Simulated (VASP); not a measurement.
# SnO2 in VASP: single point with PBE+D3(BJ)

Aim: the single point of SnO2 with PBE+D3(BJ).

Everything below comes from runs of VASP 6.6.1. Logs are shortened: lines on timing, memory, paths and dates and some standing lists are left out, and cuts for length are marked.

### Step 1. The cell of the first run

The cell holds a slab with vacuum, 6 atoms: a = 3.090 Å, b = 3.090 Å, c = 22.421 Å, α = 90.00°, β = 90.00°, γ = 120.00°.

### Step 2. Single point, PBE+D3(BJ), collinear spin, ferromagnetic start

INCAR reads:

```
SYSTEM = SnO2
  PREC = Accurate
  ENCUT = 520
  EDIFF = 1E-6
  ISMEAR = 0
  SIGMA = 0.05
  LREAL = .FALSE.
  LASPH = .TRUE.
  NELM = 200
  ALGO = Normal
  ISIF = 2
  LWAVE = .FALSE.
  LCHARG = .FALSE.
  ISPIN = 2
  MAGMOM = 0.2 0.2 0.2 0.2 0.2 0.2
  LORBIT = 11
  LDIPOL = .TRUE.
  IDIPOL = 3
  DIPOL = 0.5 0.5 0.378
  GGA = PE
  IVDW = 12
  NBANDS = 39
  GGA_COMPAT = .FALSE.
  NELMDL = -8
```

KPOINTS reads:

```
regular mesh
0
G
  9 9 1
  0 0 0
```

POSCAR reads:

```
SnO2
1.0
    3.0899080358      0.0000000000      0.0000000000
   -1.5449540179      2.6759388543      0.0000000000
    0.0000000000      0.0000000000     22.4214626176
Sn O
2 4
Direct
    0.0000000000      0.0000000000      0.2555750154
    0.6666666667      1.8333333333      0.5013543119
    0.3333333333      0.6666666667      0.3104494755
    0.3333333333      0.6666666667      0.2007005554
    0.3333333333      1.1666666667      0.5562287720
    0.3333333333      1.1666666667      0.4464798519
```

Potentials or basis: VASP PAW PBE potentials, release 64 (Sn_d, O).

The run is started by

```sh
$ cat potpaw_PBE.64/Sn_d/POTCAR potpaw_PBE.64/O/POTCAR > POTCAR
$ mpirun -np 1 vasp_std > vasp.out
```

OUTCAR:

```text
SYSTEM = SnO2
   PREC = Accurate
   ENCUT = 520
   EDIFF = 1E-6
   ISMEAR = 0
   LREAL = .FALSE.
   LASPH = .TRUE.
   NELM = 200
   ISIF = 2
   ISPIN = 2
   LORBIT = 11
   GGA = PE
   IVDW = 12
   NELMDL = -8
 IVDW          = 12

 ion  position               nearest neighbor table
   1  0.000  0.000  0.256-   4 2.17   4 2.17   4 2.17   3 2.17   3 2.17   3 2.17
   2  0.667  0.833  0.501-   6 2.17   6 2.17   6 2.17   5 2.17   5 2.17   5 2.17
   3  0.333  0.667  0.310-   1 2.17   1 2.17   1 2.17
   4  0.333  0.667  0.201-   1 2.17   1 2.17   1 2.17
   5  0.333  0.167  0.556-   2 2.17   2 2.17   2 2.17
   6  0.333  0.167  0.446-   2 2.17   2 2.17   2 2.17

  LATTYP: Found a hexagonal cell.
 ALAT       =     3.0899080358
 C/A-ratio  =     7.2563527321

  Lattice vectors:

 A1 = (   3.0899080358,   0.0000000000,   0.0000000000)
 A2 = (  -1.5449540179,   2.6759388543,   0.0000000000)
 A3 = (   0.0000000000,   0.0000000000,  22.4214626176)

Analysis of symmetry for initial positions (statically):
=====================================================================
 Subroutine PRICEL returns:
 Original cell was already a primitive cell.

 Routine SETGRP: Setting up the symmetry group for a
 hexagonal supercell.

 Subroutine GETGRP returns: Found  4 space group operations
 (whereof  2 operations were pure point group operations)
 out of a pool of 24 trial point group operations.

The static configuration has the point symmetry C_1h.
 The point group associated with its full space group is C_2h.

Analysis of symmetry for dynamics (positions and initial velocities):
=====================================================================
 Subroutine PRICEL returns:
 Original cell was already a primitive cell.

 Routine SETGRP: Setting up the symmetry group for a
 hexagonal supercell.

 Subroutine GETGRP returns: Found  4 space group operations
 (whereof  2 operations were pure point group operations)
 out of a pool of 24 trial point group operations.

The dynamic configuration has the point symmetry C_1h.
 The point group associated with its full space group is C_2h.

Analysis of structural, dynamic, and magnetic symmetry:
=====================================================================
 Subroutine PRICEL returns:
 Original cell was already a primitive cell.

 Routine SETGRP: Setting up the symmetry group for a
 hexagonal supercell.

 Subroutine GETGRP returns: Found  4 space group operations
 (whereof  2 operations were pure point group operations)
 out of a pool of 24 trial point group operations.

The overall configuration has the point symmetry C_1h.
 The point group associated with its full space group is C_2h.

[... 151 lines left out ...]
  free energy    TOTEN  =       -33.45353285 eV

  energy without entropy =      -33.45353285  energy(sigma->0) =      -33.45353285

 E-fermi :  -2.4796     XC(G=0):  -5.0839

 val. band max:       -2.7245756567   @ k =   0.4444   0.1111   0.0000
 cond. band min:      -2.2385343913   @ k =   0.0000   0.0000   0.0000
 fundamental gap:      0.4860412655
 Fermi energy:        -2.4796476339

 spin component 1

 k-point     1 :       0.0000    0.0000    0.0000
  band No.  band energies     occupation
      1     -23.5315      1.00000
      2     -23.5315      1.00000
      3     -23.5314      1.00000
      4     -23.5314      1.00000
      5     -23.4673      1.00000
      6     -23.4672      1.00000
[... 973 lines left out ...]
     37       9.9601      0.00000
     38      10.5800      0.00000

 [... further k-points ...]

 spin component 2

 k-point     1 :       0.0000    0.0000    0.0000
  band No.  band energies     occupation
      1     -23.5315      1.00000
      2     -23.5315      1.00000
      3     -23.5314      1.00000
      4     -23.5314      1.00000
      5     -23.4673      1.00000
      6     -23.4672      1.00000
[... 973 lines left out ...]
     37       9.9599      0.00000
     38      10.5800      0.00000

 [... further k-points ...]

 [bands above 38 left out]

------------------------ aborting loop because EDIFF is reached ----------------------------------------

 vacuum level on the upper side and lower side of the slab       (xc-potential included)         0.001         0.001

 Edisp (eV)   -0.86707

 E8    (eV) :    -0.3520

  FORCE on cell =-STRESS in cart. coord.  units (eV):
  Direction    XX          YY          ZZ          XY          YZ          ZX
  --------------------------------------------------------------------------------------
  -------------------------------------------------------------------------------------
  Total       0.28442     0.32475    -0.13438    -0.03492    -0.01018    -0.01763
  in kB       2.45804     2.80653    -1.16130    -0.30180    -0.08797    -0.15237
  external pressure =        1.37 kB  Pullay stress =        0.00 kB

 VOLUME and BASIS-vectors are now :
 -----------------------------------------------------------------------------
  energy-cutoff  :      520.00
  volume of cell :      185.39
      direct lattice vectors                 reciprocal lattice vectors
     3.089908036  0.000000000  0.000000000     0.323634227  0.186850308  0.000000000
    -1.544954018  2.675938854  0.000000000     0.000000000  0.373700617  0.000000000
     0.000000000  0.000000000 22.421462618     0.000000000  0.000000000  0.044600123

 POSITION                                       TOTAL-FORCE (eV/Angst)
 -----------------------------------------------------------------------------------
      0.00000      0.00000      5.73037         0.002958      0.001708      0.049740
      0.77248      2.22995     11.24110        -0.002958     -0.001708     -0.049740
     -0.00000      1.78396      6.96073         0.000588      0.000339      0.086717
     -0.00000      1.78396      4.50000        -0.000108     -0.000062     -0.064965
      0.77248      0.44599     12.47146         0.000108      0.000062      0.064965
      0.77248      0.44599     10.01073        -0.000588     -0.000339     -0.086717
 -----------------------------------------------------------------------------------
    total drift:                                0.000001     -0.000000     -0.000477

  FREE ENERGIE OF THE ION-ELECTRON SYSTEM (eV)
  ---------------------------------------------------
  free  energy   TOTEN  =       -34.3206017857 eV

  energy  without entropy=      -34.3206017857  energy(sigma->0) =      -34.32060179

 vacuum level on the upper side and lower side of the slab         5.704         5.704

 total charge

# of ion       s       p       d       tot
------------------------------------------
    1        0.957   1.036  10.252  12.245
    2        0.957   1.036  10.252  12.245
    3        1.593   3.345   0.000   4.938
    4        1.593   3.345   0.000   4.938
    5        1.593   3.345   0.000   4.938
    6        1.593   3.345   0.000   4.938
--------------------------------------------------
tot          8.285  15.451  20.504  44.241

 magnetization (x)

# of ion       s       p       d       tot
------------------------------------------
    1        0.000   0.000  -0.000   0.000
    2        0.000   0.000  -0.000   0.000
    3        0.000  -0.000   0.000  -0.000
    4        0.000  -0.000   0.000  -0.000
    5        0.000  -0.000   0.000  -0.000
    6        0.000  -0.000   0.000  -0.000
--------------------------------------------------
tot          0.000   0.000  -0.000   0.000
```

OSZICAR:

```text
N       E                     dE             d eps       ncg     rms          rms(c)
DAV:   1     0.595642748401E+03    0.59564E+03   -0.24817E+04  4481   0.149E+03
DAV:   2     0.604691164403E+02   -0.53517E+03   -0.50166E+03  4492   0.481E+02
DAV:   3    -0.344499331103E+02   -0.94919E+02   -0.93591E+02  4705   0.176E+02
[... 17 lines left out ...]
DAV:  21    -0.334534942631E+02   -0.33613E-05   -0.30067E-06  3604   0.780E-03    0.174E-03
DAV:  22    -0.334535089235E+02   -0.14660E-04   -0.12404E-06  3403   0.492E-03    0.110E-03
DAV:  23    -0.334535276651E+02   -0.18742E-04   -0.76380E-07  3341   0.344E-03    0.757E-04
DAV:  24    -0.334535300425E+02   -0.23774E-05   -0.10888E-06  3168   0.277E-03    0.603E-04
DAV:  25    -0.334535324344E+02   -0.23919E-05   -0.32558E-07  3354   0.170E-03    0.345E-04
DAV:  26    -0.334535328487E+02   -0.41427E-06   -0.65043E-08  3148   0.104E-03
   1 F= -.34320602E+02 E0= -.34320602E+02  d E =-.799883E-13  mag=     0.0000
```

stdout:

```text
POSCAR found type information on POSCAR SnO
 POSCAR found :  2 types and       6 ions
 scaLAPACK will be used
 LDA part: xc-table for (Slater+PW92), standard interpolation
 POSCAR, INCAR and KPOINTS ok, starting setup
 FFT: planning ... GRIDC
 FFT: planning ... GRID_SOFT
 FFT: planning ... GRID
 WAVECAR not read
 entering main loop
```

It took 16 min on 1 thread of Intel Xeon 8259CL, shared host; peak memory 0.53 GiB.

What came out:

- Free energy: -34.3206 eV
- Largest force: 0.087 eV/Å
- Band gap on the k mesh: 0.49 eV (least direct gap 1.06 eV)
- Net moment: 0.00 μB per cell
- Valence electrons inside the program's atomic spheres: Sn 12.24; O 4.94
- Dispersion energy per atom: -0.145 eV

Forces in eV/Å, atoms in the order of the input:
```
Sn   0.003  0.002  0.050
Sn  -0.003 -0.002 -0.050
O    0.001  0.000  0.087
O    0.000  0.000 -0.065
O    0.000  0.000  0.065
O   -0.001  0.000 -0.087
```

Levels at points of the mesh, in eV from the valence-band top:
Spin up:
| k point | band 24 | band 25 | band 26 | band 27 | band 28 | band 29 |
| --- | --- | --- | --- | --- | --- | --- |
| (0.00, 0.00, 0.00) | -0.86 | -0.85 | -0.57 | 0.49 | 0.79 | 5.61 |
Spin down:
```
           k point  band 22  band 23  band 24  band 25  band 26  band 27  band 28  band 29  band 30  band 31
(0.00, 0.00, 0.00)    -0.87    -0.87    -0.86    -0.85    -0.57     0.49     0.79     5.61     5.89     8.14
```

Caveat: three body term missing; semilocal functionals underestimate gaps, and a narrow one can read as zero; spin-orbit coupling is left out, which moves the levels of the heavy elements.
